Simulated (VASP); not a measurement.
# Au: single point with PBE

Crystal: Au.

```
Au
1.0
     2.74837    0.00000    0.00000
     0.00000    2.74837    0.00000
     0.00000    0.00000    2.74837
Au
1
Direct
  0.00000 0.00000 0.00000
```

This isn't the form of Au at room conditions, which is fcc.

```yaml
Program: VASP 6.6.1
Task: single point
Functional: PBE
Potentials_or_basis: VASP PAW PBE potentials, release 64 (Au)
Cutoff: 500 eV
k_mesh: 20 × 20 × 20, shifted
Occupations: gaussian, width 0.1 eV
Spin: no spin polarisation
```

```
Pressure               : -0.2 GPa
Band gap on the k mesh : zero (an odd number of electrons rules out a gap without spin polarisation)
```

Levels at points of the mesh, in eV from the Fermi level:
```
           k point  band 2  band 3  band 4  band 5  band 6  band 7  band 8  band 9  band 10  band 11
(0.03, 0.03, 0.03)   -5.53   -5.53   -1.41   -1.41   -1.41   13.72   13.84   13.84    19.00    21.15
```

Run time: 25 s on 1 thread of Intel(R) Xeon(R) Processor (Emerald Rapids), on a shared host, peak memory 0.16 GiB.

Caveat: spin-orbit coupling is left out, which moves the levels of the heavy elements.
